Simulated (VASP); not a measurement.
# Ir2C (R-3m) in VASP: further runs

The runs below take Ir2C through relaxation of cell and atoms, single point, with PBE.

All numbers are computed with VASP 6.6.1; they aren't measurements. Logs are shortened: lines on timing, memory, paths and dates and some standing lists are left out, and cuts for length are marked.

## Step 1: The cell of the first run

It takes space group R-3m (No. 166, trigonal). Conventional cell: a = 3.008 Å, b = 3.008 Å, c = 13.626 Å, α = 90.00°, β = 90.00°, γ = 120.00°. Within 2.7 Å of Ir (site symmetry 3m) lie 3 C at 2.07 Å. C (site symmetry -3m) has 6 Ir at 2.07 Å within 2.7 Å.

## Step 2: Relaxation of cell and atoms, PBE

INCAR reads:

```
SYSTEM = Ir2C
  PREC = Accurate
  ENCUT = 600
  EDIFF = 1E-6
  ISMEAR = 0
  SIGMA = 0.1
  LREAL = .FALSE.
  LASPH = .TRUE.
  NELM = 60
  ALGO = Normal
  ISIF = 3
  LWAVE = .FALSE.
  LCHARG = .FALSE.
  GGA = PE
  IBRION = 2
  NSW = 90
  EDIFFG = -0.04
```

KPOINTS reads:

```
regular mesh
0
G
  6 6 6
  0 0 0
```

POSCAR reads:

```
Ir2C
1.0
    1.5038703935      0.8682599765      4.5420732977
   -1.5038703935      0.8682599765      4.5420732977
    0.0000000000     -1.7365199530      4.5420732977
Ir C
2 1
Direct
    0.7500000000      0.7500000000      0.7500000000
    0.2500000000      0.2500000000      0.2500000000
    0.0000000000      0.0000000000      0.0000000000
```

Potentials or basis: VASP PAW PBE potentials, release 64 (Ir, C).

Started as:

```
> cat potpaw_PBE.64/Ir/POTCAR potpaw_PBE.64/C/POTCAR > POTCAR
> mpirun -np 1 vasp_std > vasp.out
```

OUTCAR:

```text
SYSTEM = Ir2C
   PREC = Accurate
   ENCUT = 600
   EDIFF = 1E-6
   ISMEAR = 0
   LREAL = .FALSE.
   LASPH = .TRUE.
   NELM = 60
   ISIF = 3
   GGA = PE
   IBRION = 2
   NSW = 90
   EDIFFG = -0.04

 ion  position               nearest neighbor table
   1  0.750  0.750  0.750-   3 2.07   3 2.07   3 2.07   2 2.86   2 2.86   2 2.86   2 2.86   2 2.86
                             2 2.86
   2  0.250  0.250  0.250-   3 2.07   3 2.07   3 2.07   1 2.86   1 2.86   1 2.86   1 2.86   1 2.86
                             1 2.86
   3  0.000  0.000  0.000-   1 2.07   2 2.07   1 2.07   1 2.07   2 2.07   2 2.07

  LATTYP: Found a trigonal (rhomboedric) cell.
 ALAT       =     4.8627082360
 COS(alpha) =     0.8087090651

  Lattice vectors:

 A1 = (   1.5038703935,   0.8682599765,   4.5420732977)
 A2 = (  -1.5038703935,   0.8682599765,   4.5420732977)
 A3 = (   0.0000000000,  -1.7365199530,   4.5420732977)

Analysis of symmetry for initial positions (statically):
=====================================================================
 Subroutine PRICEL returns:
 Original cell was already a primitive cell.

 Routine SETGRP: Setting up the symmetry group for a
 trigonal (rhombohedral) supercell.

 Subroutine GETGRP returns: Found 12 space group operations
 (whereof 12 operations were pure point group operations)
 out of a pool of 12 trial point group operations.

The static configuration has the point symmetry D_3d.

Analysis of symmetry for dynamics (positions and initial velocities):
=====================================================================
 Subroutine PRICEL returns:
 Original cell was already a primitive cell.

 Routine SETGRP: Setting up the symmetry group for a
 trigonal (rhombohedral) supercell.

 Subroutine GETGRP returns: Found 12 space group operations
 (whereof 12 operations were pure point group operations)
 out of a pool of 12 trial point group operations.

The dynamic configuration has the point symmetry D_3d.

 Subroutine INISYM returns: Found 12 space group operations
 (whereof 12 operations are pure point group operations),
 and found     1 'primitive' translations

----------------------------------------------------------------------------------------

                                     Primitive cell

  volume of cell :      35.5849

  direct lattice vectors                    reciprocal lattice vectors
     1.503870393  0.868259976  4.542073298     0.332475459  0.191954796  0.073387925
    -1.503870393  0.868259976  4.542073298    -0.332475459  0.191954796  0.073387925
     0.000000000 -1.736519953  4.542073298     0.000000000 -0.383909592  0.073387925

  length of vectors
     4.862708236  4.862708236  4.862708236     0.390861052  0.390861052  0.390861052

  position of ions in fractional coordinates (direct lattice)
     0.750000000  0.750000000  0.750000000
     0.250000000  0.250000000  0.250000000
     0.000000000  0.000000000  0.000000000

  ion indices of the primitive-cell ions
   primitive index   ion index
                 1           1
                 2           2
                 3           3

----------------------------------------------------------------------------------------

 KPOINTS: regular mesh

Automatic generation of k-mesh.
 Grid dimensions read from file:
 generate k-points for:    6    6    6

 Generating k-lattice:

  Cartesian coordinates                     Fractional coordinates (reciprocal lattice)
     0.055412577  0.031992466  0.012231321     0.166666667 -0.000000000 -0.000000000
    -0.055412577  0.031992466  0.012231321    -0.000000000  0.166666667 -0.000000000
     0.000000000 -0.063984932  0.012231321    -0.000000000 -0.000000000  0.166666667

  Length of vectors
     0.065143509  0.065143509  0.065143509

  Shift w.r.t. Gamma in fractional coordinates (k-lattice)
     0.000000000  0.000000000  0.000000000

 Subroutine IBZKPT returns following result:
 ===========================================

 Found     32 irreducible k-points:

 Following reciprocal coordinates:
            Coordinates               Weight
  0.000000  0.000000  0.000000      1.000000
  0.166667  0.000000  0.000000      6.000000
  0.333333  0.000000 -0.000000      6.000000
  0.500000 -0.000000  0.000000      3.000000
  0.166667  0.166667  0.000000      6.000000
  0.333333  0.166667  0.000000     12.000000
[... 16 lines left out ...]
  0.500000  0.500000  0.166667      6.000000
 -0.333333  0.500000  0.166667     12.000000
 [... further k-points ...]
   k-points           NKPTS =     32   k-points in BZ     NKDIM =     32   number of bands    NBANDS=     15
   number of dos      NEDOS =    301   number of ions     NIONS =      3
   total plane-waves  NPLWV =  64000
   dimension x,y,z NGX =    40 NGY =   40 NGZ =   40
   dimension x,y,z NGXF=    80 NGYF=   80 NGZF=   80
   ions per type =               2   1
   NGX,Y,Z   is equivalent  to a cutoff of  13.68, 13.68, 13.68 a.u.
   NGXF,Y,Z  is equivalent  to a cutoff of  27.35, 27.35, 27.35 a.u.
 SYSTEM =  Ir2C
   PREC   = accura    normal or accurate (medium, high low for compatibility)
   ISTART =      0    job   : 0-new  1-cont  2-samecut
   ICHARG =      2    charge: 1-file 2-atom 10-const
   ISPIN  =      1    spin polarized calculation?
   LNONCOLLINEAR =      F non collinear calculations
   LSORBIT =      F    spin-orbit coupling
   LASPH  =      T    aspherical Exc in radial PAW
   ENCUT  =  600.0 eV  44.10 Ry    6.64 a.u.   9.71  9.71  9.71*2*pi/ulx,y,z
   NELM   =     60;   NELMIN=  2; NELMDL= -5     # of ELM steps
   EDIFF  = 0.1E-05   stopping-criterion for ELM
   LREAL  =      F    real-space projection
   EDIFFG = -.4E-01   stopping-criterion for IOM
   NSW    =     90    number of steps for IOM
   IBRION =      2    ionic relax: 0-MD 1-quasi-New 2-CG
   NFREE  =      1    steps in history (QN), initial steepest desc. (CG)
   ISIF   =      3    stress and relaxation
   ISYM   =      2    0-nonsym 1-usesym 2-fastsym
   POTIM  = 0.5000    time-step for ionic-motion
   TEBEG  =    0.0;   TEEND  =   0.0 temperature during run
   PSTRESS=    0.0 pullay stress
   NELECT =      22.0000    total number of electrons
   NUPDOWN=      -1.0000    fix difference up-down
   EMIN   =  10.00;   EMAX   =-10.00  energy-range for DOS
   EFERMI =   0.00;   METHOD = LEGACY
   ISMEAR =     0;   SIGMA  =   0.10  broadening in eV -4-tet -1-fermi 0-gaus
   EFERMI_NEDOS =   21; number of points for ismear=-14 and -15
   IALGO  =     38    algorithm
   IMIX   =      4    mixing-type and parameters
     AMIX     =   0.40;   BMIX     =  1.00
     AMIX_MAG =   1.60;   BMIX_MAG =  1.00
  volume/ion in A,a.u.               =      11.86        80.05
  Fermi-wavevector in a.u.,A,eV,Ry     =   1.394635  2.635478 26.463420  1.945007
  Thomas-Fermi vector in A             =   2.518165
   LORBIT       =      0    0 simple, 1 ext, 2 COOP (PROOUT), +10 PAW based schemes
   GGA     = PE    functional components
   LHFCALC =     F    Hartree Fock is set to
   AEXX    =    0.0000 exact exchange contribution
   IVDW    =     0    specifies the selected vdW correction
   LEPSILON=     F    determine dielectric tensor
   LRPA    =     F    only Hartree local field effects (RPA)
 conjugate gradient relaxation of ions
 non-spin polarized calculation
 Gauss-broadening in eV      SIGMA  =   0.10
  energy-cutoff  :      600.00
  volume of cell :       35.58
 maximum number of plane-waves:      1206
   NGX = 19   NGY = 19   NGZ = 19

--------------------------------------- Ionic step        1  -------------------------------------------

 number of electron      22.0000000 magnetization

 Free energy of the ion-electron system (eV)
  ---------------------------------------------------
  ext. energy  EPLUGINS =         0.00000000
  ---------------------------------------------------
  free energy    TOTEN  =       -24.41930442 eV

  energy without entropy =      -24.40569766  energy(sigma->0) =      -24.41250104

------------------------ aborting loop because EDIFF is reached ----------------------------------------

  FORCE on cell =-STRESS in cart. coord.  units (eV):
  Direction    XX          YY          ZZ          XY          YZ          ZX
  --------------------------------------------------------------------------------------
  -------------------------------------------------------------------------------------
  Total        4.7479576      4.7479576      0.8599975      0.0000000     -0.0000000      0.0000000
  in kB      213.7725005    213.7725005     38.7206110      0.0000000     -0.0000000      0.0000000
  external PRESSURE =     155.4218707 kB  Pullay stress =       0.0000000 kB
[... 92 lines left out ...]
  FREE ENERGIE OF THE ION-ELECTRON SYSTEM (eV)
  ---------------------------------------------------
  free  energy   TOTEN  =       -24.5497559445 eV

  energy  without entropy=      -24.5349061885  energy(sigma->0) =      -24.54233107

 E-fermi :  10.1465     XC(G=0): -13.6065

 val. band max:       10.1379220638   @ k =  -0.3333   0.5000   0.3333
 cond. band min:      10.2017368203   @ k =  -0.3333   0.3333   0.1667
 fundamental gap:      0.0638147565
 Fermi energy:        10.1465094891

 k-point     1 :       0.0000    0.0000    0.0000
  band No.  band energies     occupation
      1      -4.9572      2.00000
      2       1.3328      2.00000
      3       2.4717      2.00000
      4       2.4717      2.00000
      5       4.2969      2.00000
      6       4.2969      2.00000
      7       7.4523      2.00000
      8       8.9213      2.00000
      9       8.9213      2.00000
     10       9.1778      2.00000
     11      11.2664      0.00000
     12      11.2664      0.00000
     13      12.2063      0.00000
     14      13.6553      0.00000
     15      13.6553      0.00000
[... 397 lines left out ...]
 k-point    24 :      -0.3333    0.5000    0.1667
  band No.  band energies     occupation
      1      -3.0414      2.00000
      2       1.4049      2.00000
      3       2.6380      2.00000
      4       3.7805      2.00000
      5       4.6479      2.00000
      6       5.0879      2.00000
      7       7.2833      2.00000
      8       7.9446      2.00000
      9       8.3647      2.00000
     10       8.7131      2.00000
     11       8.9710      2.00000
     12      10.2935      0.03763
     13      12.1388      0.00000
     14      12.4369      0.00000
     15      16.1417      0.00000

 [... further k-points ...]

[... ionic steps 4 to 12 ...]

--------------------------------------- Ionic step       13  -------------------------------------------

 number of electron      22.0000001 magnetization

------------------------ aborting loop because EDIFF is reached ----------------------------------------

  FORCE on cell =-STRESS in cart. coord.  units (eV):
  Direction    XX          YY          ZZ          XY          YZ          ZX
  --------------------------------------------------------------------------------------
  -------------------------------------------------------------------------------------
  Total       -0.3209723     -0.3209723     -0.0847769      0.0000000      0.0000000      0.0000000
  in kB      -13.7827517    -13.7827517     -3.6403756      0.0000000      0.0000000      0.0000000
  external PRESSURE =     -10.4019597 kB  Pullay stress =       0.0000000 kB
[... 59 lines left out ...]
  energy  without entropy=      -24.8030469608  energy(sigma->0) =      -24.80815548

--------------------------------------- Ionic step       15  -------------------------------------------

 number of electron      22.0000001 magnetization

 Free energy of the ion-electron system (eV)
  ---------------------------------------------------
  ext. energy  EPLUGINS =         0.00000000
  ---------------------------------------------------
  free energy    TOTEN  =       -24.81375960 eV

  energy without entropy =      -24.80347215  energy(sigma->0) =      -24.80861587

 E-fermi :   9.3381     XC(G=0): -13.2819

 val. band max:        9.3222487441   @ k =   0.1667   0.1667   0.1667
 cond. band min:       9.3437762989   @ k =  -0.3333   0.1667   0.1667
 fundamental gap:      0.0215275548
 Fermi energy:         9.3380515086

 k-point     1 :       0.0000    0.0000    0.0000
  band No.  band energies     occupation
      1      -5.4805      2.00000
      2       0.8835      2.00000
      3       2.0168      2.00000
      4       2.0168      2.00000
      5       4.2083      2.00000
      6       4.2083      2.00000
      7       6.0835      2.00000
      8       7.7640      2.00000
      9       7.7640      2.00000
     10       8.0370      2.00000
     11       9.8815      0.00000
     12       9.8815      0.00000
     13      11.0774      0.00000
     14      13.1376      0.00000
     15      13.1376      0.00000
[... 397 lines left out ...]
 k-point    24 :      -0.3333    0.5000    0.1667
  band No.  band energies     occupation
      1      -3.7535      2.00000
      2       0.8582      2.00000
      3       2.0018      2.00000
      4       3.3781      2.00000
      5       3.9149      2.00000
      6       4.7025      2.00000
      7       6.8448      2.00000
      8       7.0738      2.00000
      9       7.4966      2.00000
     10       8.2069      2.00000
     11       8.4494      2.00000
     12       9.6147      0.00009
     13      11.2793      0.00000
     14      11.3715      0.00000
     15      14.6223      0.00000

 [... further k-points ...]
[... 5 lines left out ...]
  --------------------------------------------------------------------------------------
  -------------------------------------------------------------------------------------
  Total       -0.1037387     -0.1037387      0.1085971     -0.0000000      0.0000000      0.0000000
  in kB       -4.4690652     -4.4690652      4.6783643     -0.0000000      0.0000000      0.0000000
  external PRESSURE =      -1.4199221 kB  Pullay stress =       0.0000000 kB
[... 18 lines left out ...]
  FREE ENERGIE OF THE ION-ELECTRON SYSTEM (eV)
  ---------------------------------------------------
  free  energy   TOTEN  =       -24.8137596043 eV

  energy  without entropy=      -24.8034721453  energy(sigma->0) =      -24.80861587

 reached required accuracy - stopping structural energy minimisation
```

Wall time 3.3 min (1 thread of Intel Xeon 6975P-C (Granite Rapids), shared host); peak memory 0.27 GiB.

What came out:

```yaml
Free_energy: -24.8138 eV
Relaxed_volume: 12.40 Å³/atom
Relaxed_cell: a = 4.485 Å, b = 4.485 Å, c = 4.485 Å, α = 42.43°, β = 42.43°, γ = 42.43°
Space_group_after_relaxing_to_0.1_Å: R-3m (No. 166)
Energy_gained_by_relaxing: 131.5 meV/atom
Ionic_steps: 15
Pressure_after_relaxing: -0.1 GPa
Largest_force_after_relaxing: 0.030 eV/Å
Band_gap_on_the_k_mesh: zero (bands 11 and 12 overlap by 3.13 eV)
```

Forces in eV/Å, atoms in the order of the input:
```
Ir   0.000  0.000  0.030
Ir   0.000  0.000 -0.030
C    0.000  0.000  0.000
```

The path:
| step | energy change (eV) | largest force (eV/Å) | pressure (GPa) | volume (Å³) |
| --- | --- | --- | --- | --- |
| 1 | 0.0000 | 1.2798 | 15.54 | 35.58 |
| 2 | 0.3807 | 1.6200 | -30.45 | 41.80 |
| 3 | -0.1305 | 0.0284 | -4.41 | 37.50 |
| 4 | -0.1307 | 0.0156 | -3.72 | 37.42 |
| 5 | -0.2553 | 0.5835 | -0.79 | 36.99 |
| 6 | -0.1094 | 2.0148 | 17.51 | 35.23 |
| 7 | -0.3329 | 0.9326 | 3.35 | 36.50 |
| 8 | -0.3346 | 1.0346 | 4.61 | 36.36 |
| 9 | -0.3773 | 0.6968 | -0.15 | 37.02 |
| 10 | -0.3781 | 0.6334 | -0.83 | 37.12 |
| 11 | -0.3913 | 0.0767 | 1.79 | 36.93 |
| 12 | -0.3915 | 0.0232 | 2.09 | 36.91 |
| 13 | -0.3936 | 0.0580 | -1.04 | 37.31 |
| 14 | -0.3940 | 0.0388 | -0.22 | 37.20 |
| 15 | -0.3945 | 0.0301 | -0.14 | 37.19 |

Final structure:
```cif
data_structure
_symmetry_space_group_name_H-M 'P 1'
_symmetry_Int_Tables_number 1
_cell_length_a 4.4855
_cell_length_b 4.4855
_cell_length_c 4.4855
_cell_angle_alpha 42.429
_cell_angle_beta 42.429
_cell_angle_gamma 42.429
_cell_volume 37.19
loop_
_atom_site_label
_atom_site_type_symbol
_atom_site_fract_x
_atom_site_fract_y
_atom_site_fract_z
_atom_site_occupancy
Ir1 Ir 0.74948 0.74948 0.74948 1
Ir2 Ir 0.25052 0.25052 0.25052 1
C1 C 0.00000 0.00000 0.00000 1
```

Levels at points of the mesh, in eV from the Fermi level:
```csv
k point,band 9,band 10,band 11,band 12,band 13,band 14
"(0.00, 0.00, 0.00)",-1.57,-1.30,0.54,0.54,1.74,3.80
"(0.50, 0.00, 0.00)",-1.68,-1.39,-1.19,0.06,0.89,3.01
"(0.50, 0.50, 0.00)",-1.38,-0.74,-0.50,0.95,1.27,1.75
"(0.50, 0.50, 0.50)",-2.71,-2.71,-2.49,-2.49,2.65,3.87
```

Caveat: the k points lie up to 0.38 Å⁻¹ apart in the final cell, too coarse for converged energies and pressures of a metal; spin-orbit coupling is left out, which moves the levels of the heavy elements.

[end of part 1 of 2]

The gap in the log of VASP goes by the Fermi energy; the results here count the filled bands.